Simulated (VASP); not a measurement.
# Cu (Fm-3m) in VASP: a series of runs

Runs on Cu. Level: PBEsol. Tasks: single point, relaxation of cell and atoms.

Everything below comes from runs of VASP 6.6.1. Logs are shortened: lines on timing, memory, paths and dates and some standing lists are left out, and cuts for length are marked.

**1. The cell of the first run**

It takes space group Fm-3m (No. 225, cubic). The conventional cell has a = 3.564 Å, b = 3.564 Å, c = 3.564 Å, α = 90.00°, β = 90.00°, γ = 90.00°. Within 3.3 Å of Cu (site symmetry m-3m) lie 12 Cu at 2.52 Å.

**2. Single point, PBEsol**

INCAR

```
SYSTEM = Cu
  PREC = Accurate
  ENCUT = 520
  EDIFF = 1E-6
  ISMEAR = 1
  SIGMA = 0.1
  LREAL = .FALSE.
  LASPH = .TRUE.
  NELM = 60
  ALGO = Fast
  ISIF = 2
  LWAVE = .FALSE.
  LCHARG = .FALSE.
  GGA = PS
  NBANDS = 12
```

KPOINTS

```
regular mesh
0
G
  20 20 20
  0 0 0
```

POSCAR

```
Cu
1.0
    0.0000000000      1.7818216678      1.7818216678
    1.7818216678      0.0000000000      1.7818216678
    1.7818216678      1.7818216678      0.0000000000
Cu
1
Direct
    0.0000000000      0.0000000000      0.0000000000
```

Potentials or basis: VASP PAW PBE potentials, release 64 (Cu).

Run with:

```bash
> cat potpaw_PBE.64/Cu/POTCAR > POTCAR
> mpirun -np 1 vasp_std > vasp.out
```

OUTCAR:

```text
SYSTEM = Cu
   PREC = Accurate
   ENCUT = 520
   EDIFF = 1E-6
   ISMEAR = 1
   LREAL = .FALSE.
   LASPH = .TRUE.
   NELM = 60
   ISIF = 2
   GGA = PS

 ion  position               nearest neighbor table
   1  0.000  0.000  0.000-

  LATTYP: Found a face centered cubic cell.
 ALAT       =     3.5636433356

  Lattice vectors:

 A1 = (   0.0000000000,   1.7818216678,   1.7818216678)
 A2 = (   1.7818216678,   0.0000000000,   1.7818216678)
 A3 = (   1.7818216678,   1.7818216678,   0.0000000000)

Analysis of symmetry for initial positions (statically):
=====================================================================
 Subroutine PRICEL returns:
 Original cell was already a primitive cell.

 Routine SETGRP: Setting up the symmetry group for a
 face centered cubic supercell.

 Subroutine GETGRP returns: Found 48 space group operations
 (whereof 48 operations were pure point group operations)
 out of a pool of 48 trial point group operations.

The static configuration has the point symmetry O_h .

Analysis of symmetry for dynamics (positions and initial velocities):
=====================================================================
 Subroutine PRICEL returns:
 Original cell was already a primitive cell.

 Routine SETGRP: Setting up the symmetry group for a
 face centered cubic supercell.

 Subroutine GETGRP returns: Found 48 space group operations
 (whereof 48 operations were pure point group operations)
 out of a pool of 48 trial point group operations.

The dynamic configuration has the point symmetry O_h .

 Subroutine INISYM returns: Found 48 space group operations
 (whereof 48 operations are pure point group operations),
 and found     1 'primitive' translations

----------------------------------------------------------------------------------------

                                     Primitive cell

  volume of cell :      11.3142

  direct lattice vectors                    reciprocal lattice vectors
     0.000000000  1.781821668  1.781821668    -0.280611696  0.280611696  0.280611696
     1.781821668  0.000000000  1.781821668     0.280611696 -0.280611696  0.280611696
     1.781821668  1.781821668  0.000000000     0.280611696  0.280611696 -0.280611696

  length of vectors
     2.519876368  2.519876368  2.519876368     0.486033715  0.486033715  0.486033715

  position of ions in fractional coordinates (direct lattice)
     0.000000000  0.000000000  0.000000000

  ion indices of the primitive-cell ions
   primitive index   ion index
                 1           1

----------------------------------------------------------------------------------------

 KPOINTS: regular mesh

Automatic generation of k-mesh.
 Grid dimensions read from file:
 generate k-points for:   20   20   20

 Generating k-lattice:

  Cartesian coordinates                     Fractional coordinates (reciprocal lattice)
    -0.014030585  0.014030585  0.014030585     0.050000000  0.000000000  0.000000000
     0.014030585 -0.014030585  0.014030585     0.000000000  0.050000000  0.000000000
     0.014030585  0.014030585 -0.014030585     0.000000000  0.000000000  0.050000000

  Length of vectors
     0.024301686  0.024301686  0.024301686

  Shift w.r.t. Gamma in fractional coordinates (k-lattice)
     0.000000000  0.000000000  0.000000000

 Subroutine IBZKPT returns following result:
 ===========================================

 Found    256 irreducible k-points:

 Following reciprocal coordinates:
            Coordinates               Weight
  0.000000  0.000000  0.000000      1.000000
  0.050000  0.000000  0.000000      8.000000
  0.100000  0.000000  0.000000      8.000000
  0.150000  0.000000  0.000000      8.000000
  0.200000  0.000000  0.000000      8.000000
  0.250000  0.000000  0.000000      8.000000
[... 16 lines left out ...]
 -0.400000  0.050000  0.000000     24.000000
 -0.350000  0.050000  0.000000     24.000000
 [... further k-points ...]
   k-points           NKPTS =    256   k-points in BZ     NKDIM =    256   number of bands    NBANDS=     12
   number of dos      NEDOS =    301   number of ions     NIONS =      1
   total plane-waves  NPLWV =   8000
   dimension x,y,z NGX =    20 NGY =   20 NGZ =   20
   dimension x,y,z NGXF=    40 NGYF=   40 NGZF=   40
   ions per type =               1
   NGX,Y,Z   is equivalent  to a cutoff of  13.19, 13.19, 13.19 a.u.
   NGXF,Y,Z  is equivalent  to a cutoff of  26.39, 26.39, 26.39 a.u.
 SYSTEM =  Cu
   PREC   = accura    normal or accurate (medium, high low for compatibility)
   ISTART =      0    job   : 0-new  1-cont  2-samecut
   ICHARG =      2    charge: 1-file 2-atom 10-const
   ISPIN  =      1    spin polarized calculation?
   LNONCOLLINEAR =      F non collinear calculations
   LSORBIT =      F    spin-orbit coupling
   LASPH  =      T    aspherical Exc in radial PAW
   ENCUT  =  520.0 eV  38.22 Ry    6.18 a.u.   4.69  4.69  4.69*2*pi/ulx,y,z
   NELM   =     60;   NELMIN=  2; NELMDL= -5     # of ELM steps
   EDIFF  = 0.1E-05   stopping-criterion for ELM
   LREAL  =      F    real-space projection
   EDIFFG = 0.1E-04   stopping-criterion for IOM
   NSW    =      0    number of steps for IOM
   IBRION =     -1    ionic relax: 0-MD 1-quasi-New 2-CG
   NFREE  =      0    steps in history (QN), initial steepest desc. (CG)
   ISIF   =      2    stress and relaxation
   ISYM   =      2    0-nonsym 1-usesym 2-fastsym
   POTIM  = 0.5000    time-step for ionic-motion
   TEBEG  =    0.0;   TEEND  =   0.0 temperature during run
   PSTRESS=    0.0 pullay stress
   NELECT =      11.0000    total number of electrons
   NUPDOWN=      -1.0000    fix difference up-down
   EMIN   =  10.00;   EMAX   =-10.00  energy-range for DOS
   EFERMI =   0.00;   METHOD = LEGACY
   ISMEAR =     1;   SIGMA  =   0.10  broadening in eV -4-tet -1-fermi 0-gaus
   EFERMI_NEDOS =   21; number of points for ismear=-14 and -15
   IALGO  =     68    algorithm
   IMIX   =      4    mixing-type and parameters
     AMIX     =   0.40;   BMIX     =  1.00
     AMIX_MAG =   1.60;   BMIX_MAG =  1.00
  volume/ion in A,a.u.               =      11.31        76.35
  Fermi-wavevector in a.u.,A,eV,Ry     =   1.621803  3.064764 35.786665  2.630246
  Thomas-Fermi vector in A             =   2.715520
   LORBIT       =      0    0 simple, 1 ext, 2 COOP (PROOUT), +10 PAW based schemes
   GGA     = PS    functional components
   LHFCALC =     F    Hartree Fock is set to
   AEXX    =    0.0000 exact exchange contribution
   IVDW    =     0    specifies the selected vdW correction
   LEPSILON=     F    determine dielectric tensor
   LRPA    =     F    only Hartree local field effects (RPA)
 non-spin polarized calculation
 RMM-DIIS sequential band-by-band and
 Methfessel and Paxton  Order N= 1 SIGMA  =   0.10
  energy-cutoff  :      520.00
  volume of cell :       11.31
 maximum number of plane-waves:       322
   NGX =  9   NGY =  9   NGZ =  9

 number of electron      11.0000013 magnetization

 Free energy of the ion-electron system (eV)
  ---------------------------------------------------
  ext. energy  EPLUGINS =         0.00000000
  ---------------------------------------------------
  free energy    TOTEN  =        -4.30929504 eV

  energy without entropy =       -4.30943100  energy(sigma->0) =       -4.30934036

 E-fermi :   7.9023     XC(G=0): -13.1601

 val. band max:        7.8546114384   @ k =   0.4500   0.3000   0.0000
 cond. band min:       7.9129573526   @ k =   0.5000   0.2500   0.1000
 fundamental gap:      0.0583459142
 Fermi energy:         7.9023160623

 k-point     1 :       0.0000    0.0000    0.0000
  band No.  band energies     occupation
      1      -1.7791      2.00000
      2       4.7830      2.00000
      3       4.7830      2.00000
      4       4.7830      2.00000
      5       5.6725      2.00000
      6       5.6725      2.00000
      7      30.8681      0.00000
      8      33.8185      0.00000
      9      33.8185      0.00000
     10      33.8185      0.00000
     11      36.3373      0.00000
     12      36.3373      0.00000

 k-point     2 :       0.0500    0.0000    0.0000
  band No.  band energies     occupation
      1      -1.6851      2.00000
      2       4.7618      2.00000
      3       4.8016      2.00000
      4       4.8016      2.00000
      5       5.6648      2.00000
      6       5.6648      2.00000
      7      30.4123      0.00000
      8      32.5191      0.00000
      9      33.5084      0.00000
     10      33.5084      0.00000
     11      36.7765      0.00000
     12      36.7765      0.00000

 k-point     3 :       0.1000    0.0000    0.0000
  band No.  band energies     occupation
      1      -1.4055      2.00000
      2       4.7031      2.00000
      3       4.8517      2.00000
      4       4.8517      2.00000
      5       5.6476      2.00000
      6       5.6476      2.00000
      7      28.4651      0.00000
      8      31.7377      0.00000
      9      32.9089      0.00000
     10      32.9089      0.00000
     11      37.7261      0.00000
     12      38.0281      0.00000

 k-point     4 :       0.1500    0.0000    0.0000
  band No.  band energies     occupation
      1      -0.9491      2.00000
      2       4.6212      2.00000
      3       4.9136      2.00000
      4       4.9136      2.00000
      5       5.6392      2.00000
      6       5.6392      2.00000
      7      25.8771      0.00000
      8      31.4675      0.00000
      9      32.3106      0.00000
     10      32.3106      0.00000
     11      38.1850      0.00000
     12      38.6129      0.00000

 k-point     5 :       0.2000    0.0000    0.0000
  band No.  band energies     occupation
      1      -0.3339      2.00000
      2       4.5414      2.00000
      3       4.9550      2.00000
      4       4.9550      2.00000
      5       5.6692      2.00000
      6       5.6692      2.00000
      7      23.2566      0.00000
      8      31.1760      0.00000
      9      31.7938      0.00000
     10      31.7938      0.00000
     11      38.1858      0.00000
     12      38.2680      0.00000
[... 228 lines left out ...]
      1       2.6500      2.00000
      2       4.7152      2.00000
      3       4.7822      2.00000
      4       5.8710      2.00000
      5       6.2804      2.00000
      6       7.2024      2.00000
      7      12.0033      0.00000
      8      28.6457      0.00000
      9      29.8387      0.00000
     10      30.0205      0.00000
     11      34.4888      0.00000
     12      34.6836      0.00000

 k-point    22 :      -0.4500    0.0500    0.0000
  band No.  band energies     occupation
      1       2.6327      2.00000
      2       4.7237      2.00000
      3       4.7827      2.00000
      4       5.8470      2.00000
      5       6.2407      2.00000
      6       7.0890      2.00000
      7      12.2366      0.00000
      8      28.4009      0.00000
      9      29.9819      0.00000
     10      30.3507      0.00000
     11      34.1006      0.00000
     12      34.9466      0.00000

 k-point    23 :      -0.4000    0.0500    0.0000
  band No.  band energies     occupation
      1       2.4892      2.00000
      2       4.7582      2.00000
      3       4.8085      2.00000
      4       5.5072      2.00000
      5       6.1450      2.00000
      6       6.6042      2.00000
      7      13.5776      0.00000
      8      28.2362      0.00000
      9      30.1867      0.00000
     10      31.0184      0.00000
     11      33.9135      0.00000
     12      35.3351      0.00000

 k-point    24 :      -0.3500    0.0500    0.0000
  band No.  band energies     occupation
      1       2.1323      2.00000
      2       4.8125      2.00000
      3       4.8558      2.00000
      4       4.9604      2.00000
      5       6.0064      2.00000
      6       6.3014      2.00000
      7      15.4549      0.00000
      8      28.1929      0.00000
      9      30.5764      0.00000
     10      31.7697      0.00000
     11      33.9872      0.00000
     12      35.8010      0.00000

 [... further k-points ...]
[... 5 lines left out ...]
  --------------------------------------------------------------------------------------
  -------------------------------------------------------------------------------------
  Total        0.0461377      0.0461377      0.0461377      0.0000000     -0.0000000     -0.0000000
  in kB        6.5334718      6.5334718      6.5334718      0.0000000     -0.0000000     -0.0000000
  external PRESSURE =       6.5334718 kB  Pullay stress =       0.0000000 kB

 VOLUME and BASIS-vectors are now :
 -----------------------------------------------------------------------------
  energy-cutoff  :      520.00
  volume of cell :       11.31
      direct lattice vectors                 reciprocal lattice vectors
     0.000000000  1.781821668  1.781821668    -0.280611696  0.280611696  0.280611696
     1.781821668  0.000000000  1.781821668     0.280611696 -0.280611696  0.280611696
     1.781821668  1.781821668  0.000000000     0.280611696  0.280611696 -0.280611696

 POSITION                                       TOTAL-FORCE (eV/Angst)
 -----------------------------------------------------------------------------------
      0.00000      0.00000      0.00000        -0.000000     -0.000000      0.000000
 -----------------------------------------------------------------------------------
    total drift:                                0.000000      0.000000      0.000000

  FREE ENERGIE OF THE ION-ELECTRON SYSTEM (eV)
  ---------------------------------------------------
  free  energy   TOTEN  =        -4.3092950370 eV

  energy  without entropy=       -4.3094309997  energy(sigma->0) =       -4.30934036
```

It took 14 s on 1 thread of Intel Xeon 6975P-C (Granite Rapids), shared host; peak memory 0.15 GiB.

Results:

```
Free energy            : -4.3093 eV
Pressure               : 0.7 GPa
Band gap on the k mesh : zero (an odd number of electrons rules out a gap without spin polarisation)
```

Caveat: the PAW data sets were made with another functional, which shifts forces and pressure a little.

**3. Relaxation of cell and atoms, PBEsol**

This run uses another cell than the first one, of 11.86 Å³/atom.

INCAR

```
ALGO = Normal
EDIFF = 1E-7
EDIFFG = -0.005
ENCUT = 600
GGA = PS
IBRION = 2
ISIF = 3
ISMEAR = 1
LASPH = T
LCHARG = F
LREAL = F
LWAVE = F
NELM = 100
NSW = 80
PREC = Accurate
SIGMA = 0.1
```

KPOINTS

```
k-points
0
Gamma
  20 20 20
```

POSCAR

```
Cu
1.0
    0.0000000000      1.8100000000      1.8100000000
    1.8100000000      0.0000000000      1.8100000000
    1.8100000000      1.8100000000      0.0000000000
Cu
1
Direct
    0.0000000000      0.0000000000      0.0000000000
```

Potentials or basis: VASP PAW PBE potentials, release 64 (Cu).

Run with:

```bash
> cat potpaw_PBE.64/Cu/POTCAR > POTCAR
> mpirun -np 1 vasp_std > vasp.out
```

Wall time 24 s (1 thread of Intel Xeon 6975P-C (Granite Rapids), shared host); peak memory 0.16 GiB.

The run converged. Its results:

```
Free energy                           : -4.3097 eV
Relaxed volume                        : 11.36 Å³/atom
Relaxed cell                          : a = 2.524 Å, b = 2.524 Å, c = 2.524 Å, α = 60.00°, β = 60.00°, γ = 60.00°
Space group after relaxing (to 0.1 Å) : Fm-3m (No. 225)
Energy gained by relaxing             : 10.2 meV/atom
Ionic steps                           : 3
Pressure after relaxing               : 0.0 GPa
Band gap on the k mesh                : zero (an odd number of electrons rules out a gap without spin polarisation)
```

Step by step:
```
step  energy change (eV)  largest force (eV/Å)  pressure (GPa)  volume (Å³)
   1              0.0000                0.0000           -6.28        11.86
   2             -0.0063                0.0000            4.43        11.08
   3             -0.0102                0.0000           -0.01        11.36
```

Final structure:
```xyz
1
Lattice="0.0000 1.7844 1.7844 1.7844 0.0000 1.7844 1.7844 1.7844 0.0000" Properties=species:S:1:pos:R:3 pbc="T T T"
Cu    0.0000    0.0000    0.0000
```

Levels at points of the mesh, in eV from the Fermi level:
| k point | band 4 | band 5 | band 6 | band 7 | band 8 | band 9 |
| --- | --- | --- | --- | --- | --- | --- |
| (0.00, 0.00, 0.00) | -3.10 | -2.22 | -2.22 | 22.93 | 25.85 | 25.85 |
| (0.50, 0.00, 0.00) | -1.62 | -1.62 | -1.11 | 3.98 | 21.41 | 22.66 |
| (0.50, 0.50, 0.00) | -1.47 | -1.47 | 1.47 | 7.41 | 13.37 | 13.37 |

Caveat: the PAW data sets were made with another functional, which shifts forces and pressure a little.

(Part 1 of 2 ends here.)

The gap in the log of VASP goes by the Fermi energy; the results here count the filled bands.